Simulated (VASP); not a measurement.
## SnSe: single point with PBEsol

**Measured values to compare with.**

“Linear dichroism of the optical properties of SnS and SnSe van der Waals crystals”, 2024, arxiv:2409.17412 reports, for a bulk crystal of SnSe at 20 K: band gap 0.99 eV (indirect).

Crystal: SnSe.

```
CELL_PARAMETERS angstrom
11.42000 0.00000 0.00000
0.00000 4.19000 0.00000
0.00000 0.00000 4.46000
ATOMIC_POSITIONS crystal
Sn 0.12300 0.25000 0.09100
Sn 0.37700 0.75000 0.59100
Sn 0.62300 0.25000 0.40900
Sn 0.87700 0.75000 0.90900
Se 0.35700 0.25000 0.01600
Se 0.14300 0.75000 0.51600
Se 0.64300 0.75000 0.98400
Se 0.85700 0.25000 0.48400
```

* Program: VASP 6.6.1
* Task: single point
* Functional: PBEsol
* Potentials or basis: VASP PAW PBE potentials, release 64 (Sn_d, Se)
* Cutoff: 500 eV
* k mesh: 2 × 6 × 6
* Occupations: gaussian, width 0.01 eV
* Spin: no spin polarisation

The pressure is -0.4 GPa, the largest force is 0.235 eV/Å and the band gap on the k mesh is 0.48 eV (least direct gap 0.66 eV).

Forces in eV/Å, atoms in the order of the input:
```
Sn  -0.228  0.000  0.057
Sn   0.228  0.000  0.057
Sn  -0.228  0.000 -0.057
Sn   0.228  0.000 -0.057
Se   0.197  0.000 -0.065
Se  -0.197  0.000 -0.065
Se  -0.197  0.000  0.065
Se   0.197  0.000  0.065
```

Stress tensor (GPa, compression positive):
```
 1.40  0.00  0.00
 0.00 -1.25  0.00
 0.00  0.00 -1.49
```

Levels at points of the mesh, in eV from the valence-band top:
```
           k point  band 38  band 39  band 40  band 41  band 42  band 43
(0.00, 0.00, 0.00)    -1.20    -0.78    -0.56     0.73     2.90     2.95
(0.50, 0.00, 0.00)    -1.83    -0.63    -0.63     2.56     2.56     2.77
(0.00, 0.50, 0.00)    -1.04    -0.76    -0.76     0.84     0.84     1.34
(0.50, 0.50, 0.00)    -1.03    -1.03    -1.03     1.35     1.35     1.35
(0.00, 0.00, 0.50)    -0.82    -0.34    -0.34     1.20     1.20     1.54
(0.50, 0.00, 0.50)    -0.57    -0.31    -0.31     1.20     1.20     1.54
(0.00, 0.50, 0.50)    -2.26    -1.53    -1.53     2.82     2.82     3.08
(0.50, 0.50, 0.50)    -1.54    -1.54    -1.54     2.55     2.55     2.55
```

Wall time 7.6 min on 1 thread of Oxide Virtual Turin-like Processor (shared host), peak memory 0.4 GiB.

A measured gap of SnSe is 0.99 eV (indirect; 20 K; “Linear dichroism of the optical properties of SnS and SnSe van der Waals crystals”, 2024, arxiv:2409.17412); the calculated 0.48 eV misses it by -0.51 eV. 2 values of this kind are on record (0.89 to 0.99 eV); this one was drawn at random. Spin-orbit coupling on Se, Sn is left out. The value is that of PBEsol on a finite k mesh, which can miss the band edges, without temperature or zero-point motion. Semilocal functionals fall short of measured gaps as a rule.

Caveat: semilocal functionals underestimate gaps, and a narrow one can read as zero; the PAW data sets were made with another functional, which shifts forces and pressure a little; spin-orbit coupling is left out, which moves the levels of the heavy elements.
